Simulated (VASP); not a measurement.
# Pt (Cmce) in VASP: single point with r2SCAN

Aim: the single point of Pt with r2SCAN.

Program: VASP 6.6.1. These are calculated values, not measurements. Logs are shortened: lines on timing, memory, paths and dates and some standing lists are left out, and cuts for length are marked.

### Step 1. The cell of the first run

Symmetry: Cmce, No. 64, orthorhombic system. Conventional cell: a = 4.283 Å, b = 7.258 Å, c = 4.288 Å, α = 90.00°, β = 90.00°, γ = 90.00°. Pt (site symmetry m) has 7 Pt at 2.31 to 2.65 Å within 3.1 Å.

### Step 2. Single point, r2SCAN

The input, POSCAR:

```
Pt
1.0
    2.1412864732     -3.6290834750      0.0000000000
    2.1412864732      3.6290834750      0.0000000000
    0.0000000000      0.0000000000      4.2882694986
Pt
4
Direct
    0.1525000000      0.8475000000      0.0785000000
    0.6525000000      0.3475000000      0.4215000000
    0.8475000000      0.1525000000      0.9215000000
    0.3475000000      0.6525000000      0.5785000000
```

The input, INCAR.step1:

```
SYSTEM = Pt
PREC = Accurate
ENCUT = 550
ISMEAR = 0
SIGMA = 0.1
LREAL = .False.
LASPH = .True.
NELM = 120
NBANDS = 28
GGA = PE
ALGO = Normal
EDIFF = 1E-5
LWAVE = .True.
LCHARG = .False.
GGA_COMPAT = .False.
```

The input, INCAR.step2:

```
SYSTEM = Pt
PREC = Accurate
ENCUT = 550
EDIFF = 1E-6
ISMEAR = 0
SIGMA = 0.1
LREAL = .False.
LASPH = .True.
NELM = 120
ALGO = Normal
ISIF = 2
LWAVE = .False.
LCHARG = .False.
METAGGA = R2SCAN
LMIXTAU = .True.
NBANDS = 28
ISTART = 1
GGA_COMPAT = .False.
```

The input, KPOINTS:

```
regular mesh
0
Gamma
  6 6 4
  0 0 0
```

Potentials or basis: VASP PAW PBE potentials, release 64 (Pt).

On the command line:

```console
$ cat potpaw_PBE.64/Pt/POTCAR > POTCAR
$ cp INCAR.step1 INCAR
$ mpirun -np 1 vasp_std > vasp.out
$ cp INCAR.step2 INCAR
$ mpirun -np 1 vasp_std > vasp.out
```

OUTCAR:

```text
SYSTEM = Pt
   PREC = Accurate
   ENCUT = 550
   EDIFF = 1E-6
   ISMEAR = 0
   LREAL = .False.
   LASPH = .True.
   NELM = 120
   ISIF = 2
   METAGGA = R2SCAN
   ISTART = 1

 ion  position               nearest neighbor table
   1  0.153  0.847  0.078-   3 2.31   4 2.57   4 2.57   2 2.60   2 2.60   3 2.65   3 2.65
   2  0.653  0.347  0.422-   4 2.31   3 2.57   3 2.57   1 2.60   1 2.60   4 2.65   4 2.65
   3  0.847  0.153  0.922-   1 2.31   2 2.57   2 2.57   4 2.60   4 2.60   1 2.65   1 2.65
   4  0.347  0.653  0.578-   2 2.31   1 2.57   1 2.57   3 2.60   3 2.60   2 2.65   2 2.65

  LATTYP: Found a base centered orthorhombic cell.
 ALAT       =     4.2825729464
 B/A-ratio  =     1.6948145521
 C/A-ratio  =     1.0013301705

  Lattice vectors:

 A1 = (   2.1412864732,  -3.6290834750,   0.0000000000)
 A2 = (   2.1412864732,   3.6290834750,   0.0000000000)
 A3 = (   0.0000000000,   0.0000000000,   4.2882694986)

Analysis of symmetry for initial positions (statically):
=====================================================================
 Subroutine PRICEL returns:
 Original cell was already a primitive cell.

 Routine SETGRP: Setting up the symmetry group for a
 base centered orthorhombic supercell.

 Subroutine GETGRP returns: Found  8 space group operations
 (whereof  4 operations were pure point group operations)
 out of a pool of  8 trial point group operations.

The static configuration has the point symmetry C_2h.
 The point group associated with its full space group is D_2h.

Analysis of symmetry for dynamics (positions and initial velocities):
=====================================================================
 Subroutine PRICEL returns:
 Original cell was already a primitive cell.

 Routine SETGRP: Setting up the symmetry group for a
 base centered orthorhombic supercell.

 Subroutine GETGRP returns: Found  8 space group operations
 (whereof  4 operations were pure point group operations)
 out of a pool of  8 trial point group operations.

The dynamic configuration has the point symmetry C_2h.
 The point group associated with its full space group is D_2h.

 Subroutine INISYM returns: Found  8 space group operations
 (whereof  4 operations are pure point group operations),
 and found     1 'primitive' translations

----------------------------------------------------------------------------------------

                                     Primitive cell

  volume of cell :      66.6475

  direct lattice vectors                    reciprocal lattice vectors
     2.141286473 -3.629083475  0.000000000     0.233504487 -0.137775833  0.000000000
     2.141286473  3.629083475  0.000000000     0.233504487  0.137775833  0.000000000
     0.000000000  0.000000000  4.288269499     0.000000000  0.000000000  0.233194299

  length of vectors
     4.213710316  4.213710316  4.288269499     0.271120869  0.271120869  0.233194299

  position of ions in fractional coordinates (direct lattice)
     0.152500000  0.847500000  0.078500000
     0.652500000  0.347500000  0.421500000
     0.847500000  0.152500000  0.921500000
     0.347500000  0.652500000  0.578500000

  ion indices of the primitive-cell ions
   primitive index   ion index
                 1           1
                 2           2
                 3           3
                 4           4

----------------------------------------------------------------------------------------

 KPOINTS: regular mesh

Automatic generation of k-mesh.
 Grid dimensions read from file:
 generate k-points for:    6    6    4

 Generating k-lattice:

  Cartesian coordinates                     Fractional coordinates (reciprocal lattice)
     0.038917415 -0.022962639  0.000000000     0.166666667  0.000000000  0.000000000
     0.038917415  0.022962639  0.000000000     0.000000000  0.166666667  0.000000000
     0.000000000  0.000000000  0.058298575     0.000000000  0.000000000  0.250000000

  Length of vectors
     0.045186812  0.045186812  0.058298575

  Shift w.r.t. Gamma in fractional coordinates (k-lattice)
     0.000000000  0.000000000  0.000000000

 Subroutine IBZKPT returns following result:
 ===========================================

 Found     39 irreducible k-points:

 Following reciprocal coordinates:
            Coordinates               Weight
  0.000000  0.000000  0.000000      1.000000
  0.166667 -0.000000  0.000000      4.000000
  0.333333 -0.000000  0.000000      4.000000
  0.500000  0.000000  0.000000      2.000000
  0.166667  0.166667  0.000000      2.000000
  0.333333  0.166667  0.000000      4.000000
[... 16 lines left out ...]
  0.333333  0.333333  0.250000      4.000000
  0.500000  0.333333  0.250000      8.000000
 [... further k-points ...]
   k-points           NKPTS =     39   k-points in BZ     NKDIM =     39   number of bands    NBANDS=     28
   number of dos      NEDOS =    301   number of ions     NIONS =      4
   total plane-waves  NPLWV =  36864
   dimension x,y,z NGX =    32 NGY =   32 NGZ =   36
   dimension x,y,z NGXF=    64 NGYF=   64 NGZF=   72
   ions per type =               4
   NGX,Y,Z   is equivalent  to a cutoff of  12.63, 12.63, 13.96 a.u.
   NGXF,Y,Z  is equivalent  to a cutoff of  25.25, 25.25, 27.91 a.u.
 SYSTEM =  Pt
   PREC   = accura    normal or accurate (medium, high low for compatibility)
   ISTART =      1    job   : 0-new  1-cont  2-samecut
   ICHARG =      0    charge: 1-file 2-atom 10-const
   ISPIN  =      1    spin polarized calculation?
   LNONCOLLINEAR =      F non collinear calculations
   LSORBIT =      F    spin-orbit coupling
   LASPH  =      T    aspherical Exc in radial PAW
   ENCUT  =  550.0 eV  40.42 Ry    6.36 a.u.   8.06  8.06  8.20*2*pi/ulx,y,z
   NELM   =    120;   NELMIN=  2; NELMDL=  0     # of ELM steps
   EDIFF  = 0.1E-05   stopping-criterion for ELM
   LREAL  =      F    real-space projection
   EDIFFG = 0.1E-04   stopping-criterion for IOM
   NSW    =      0    number of steps for IOM
   IBRION =     -1    ionic relax: 0-MD 1-quasi-New 2-CG
   NFREE  =      0    steps in history (QN), initial steepest desc. (CG)
   ISIF   =      2    stress and relaxation
   ISYM   =      2    0-nonsym 1-usesym 2-fastsym
   POTIM  = 0.5000    time-step for ionic-motion
   TEBEG  =    0.0;   TEEND  =   0.0 temperature during run
   PSTRESS=    0.0 pullay stress
   NELECT =      40.0000    total number of electrons
   NUPDOWN=      -1.0000    fix difference up-down
   EMIN   =  10.00;   EMAX   =-10.00  energy-range for DOS
   EFERMI =   0.00;   METHOD = LEGACY
   ISMEAR =     0;   SIGMA  =   0.10  broadening in eV -4-tet -1-fermi 0-gaus
   EFERMI_NEDOS =   21; number of points for ismear=-14 and -15
   IALGO  =     38    algorithm
   IMIX   =      4    mixing-type and parameters
     AMIX     =   0.40;   BMIX     =  1.00
     AMIX_MAG =   1.60;   BMIX_MAG =  1.00
  volume/ion in A,a.u.               =      16.66       112.44
  Fermi-wavevector in a.u.,A,eV,Ry     =   1.380915  2.609551 25.945300  1.906926
  Thomas-Fermi vector in A             =   2.505748
   LORBIT       =      0    0 simple, 1 ext, 2 COOP (PROOUT), +10 PAW based schemes
   METAGGA = R2SCAN    functional components
   LHFCALC =     F    Hartree Fock is set to
   AEXX    =    0.0000 exact exchange contribution
   IVDW    =     0    specifies the selected vdW correction
   LEPSILON=     F    determine dielectric tensor
   LRPA    =     F    only Hartree local field effects (RPA)
 non-spin polarized calculation
 Gauss-broadening in eV      SIGMA  =   0.10
  energy-cutoff  :      550.00
  volume of cell :       66.65
 maximum number of plane-waves:      1980
   NGX = 17   NGY = 17   NGZ = 17

 number of electron      39.9999997 magnetization

 Free energy of the ion-electron system (eV)
  ---------------------------------------------------
  ext. energy  EPLUGINS =         0.00000000
  ---------------------------------------------------
  free energy    TOTEN  =      -203.07470434 eV

  energy without entropy =     -203.04406876  energy(sigma->0) =     -203.05938655

 E-fermi :   9.7884     XC(G=0): -13.6660

 val. band max:        9.7876137268   @ k =   0.5000   0.1667   0.0000
 cond. band min:       9.7939061627   @ k =  -0.3333   0.3333   0.2500
 fundamental gap:      0.0062924359
 Fermi energy:         9.7883661293

 k-point     1 :       0.0000    0.0000    0.0000
  band No.  band energies     occupation
      1      -0.2041      2.00000
      2       2.8919      2.00000
      3       3.0939      2.00000
      4       3.2320      2.00000
      5       3.9388      2.00000
      6       4.0548      2.00000
[... 20 lines left out ...]
     27      19.1465      0.00000
     28      19.8740      0.00000

 k-point     2 :       0.1667   -0.0000    0.0000
  band No.  band energies     occupation
      1       0.2027      2.00000
      2       2.7915      2.00000
      3       3.0548      2.00000
      4       3.6618      2.00000
      5       3.8713      2.00000
      6       4.1005      2.00000
[... 20 lines left out ...]
     27      20.8376      0.00000
     28      22.0061      0.00000

 k-point     3 :       0.3333   -0.0000    0.0000
  band No.  band energies     occupation
      1       1.3182      2.00000
      2       2.7834      2.00000
      3       3.5156      2.00000
      4       3.5795      2.00000
      5       3.6433      2.00000
      6       3.8377      2.00000
[... 20 lines left out ...]
     27      21.1989      0.00000
     28      21.5004      0.00000

 k-point     4 :       0.5000    0.0000    0.0000
  band No.  band energies     occupation
      1       2.6240      2.00000
      2       2.6240      2.00000
      3       3.4314      2.00000
      4       3.4314      2.00000
      5       3.6003      2.00000
      6       3.6003      2.00000
[... 578 lines left out ...]
     27      20.1224      0.00000
     28      20.8126      0.00000

 k-point    23 :       0.3333    0.3333    0.2500
  band No.  band energies     occupation
      1       2.5452      2.00000
      2       2.8054      2.00000
      3       3.0582      2.00000
      4       3.0714      2.00000
      5       3.2076      2.00000
      6       3.2708      2.00000
[... 20 lines left out ...]
     27      22.3542      0.00000
     28      22.4530      0.00000

 k-point    24 :       0.5000    0.3333    0.2500
  band No.  band energies     occupation
      1       2.2842      2.00000
      2       2.6097      2.00000
      3       2.9686      2.00000
      4       3.1093      2.00000
      5       3.4119      2.00000
      6       3.4398      2.00000
[... 20 lines left out ...]
     27      19.6263      0.00000
     28      21.3614      0.00000

 [... further k-points ...]
[... 5 lines left out ...]
  --------------------------------------------------------------------------------------
  -------------------------------------------------------------------------------------
  Total        8.1297563     18.9061830     10.1906352      0.0000000     -0.0000000      0.0000000
  in kB      195.4358864    454.4966036    244.9785398      0.0000000     -0.0000000      0.0000000
  external PRESSURE =     298.3036766 kB  Pullay stress =       0.0000000 kB

 VOLUME and BASIS-vectors are now :
 -----------------------------------------------------------------------------
  energy-cutoff  :      550.00
  volume of cell :       66.65
      direct lattice vectors                 reciprocal lattice vectors
     2.141286473 -3.629083475  0.000000000     0.233504487 -0.137775833  0.000000000
     2.141286473  3.629083475  0.000000000     0.233504487  0.137775833  0.000000000
     0.000000000  0.000000000  4.288269499     0.000000000  0.000000000  0.233194299

 POSITION                                       TOTAL-FORCE (eV/Angst)
 -----------------------------------------------------------------------------------
      2.14129      2.52221      0.33663         0.000000     -2.208170      0.612181
      2.14129     -1.10687      1.80751         0.000000     -2.208170     -0.612181
      2.14129     -2.52221      3.95164         0.000000      2.208170     -0.612181
      2.14129      1.10687      2.48076         0.000000      2.208170      0.612181
 -----------------------------------------------------------------------------------
    total drift:                               -0.000000     -0.000000     -0.000000

  FREE ENERGIE OF THE ION-ELECTRON SYSTEM (eV)
  ---------------------------------------------------
  free  energy   TOTEN  =      -203.0747043414 eV

  energy  without entropy=     -203.0440687601  energy(sigma->0) =     -203.05938655
```

Wall time 3.7 min (1 thread of Intel Xeon 8481C, shared host); peak memory 0.22 GiB.

Results:

```yaml
Free_energy: -203.0747 eV
Pressure: 29.8 GPa
Largest_force: 2.291 eV/Å
Band_gap_on_the_k_mesh: zero (bands 20 and 21 overlap by 0.55 eV)
```

Forces on the atoms (eV/Å):
```
Pt   0.000 -2.208  0.612
Pt   0.000 -2.208 -0.612
Pt   0.000  2.208 -0.612
Pt   0.000  2.208  0.612
```

Caveat: the k points lie up to 0.37 Å⁻¹ apart, too coarse for converged energies and pressures of a metal; the PAW data sets were made with another functional, which shifts forces and pressure a little; spin-orbit coupling is left out, which moves the levels of the heavy elements.
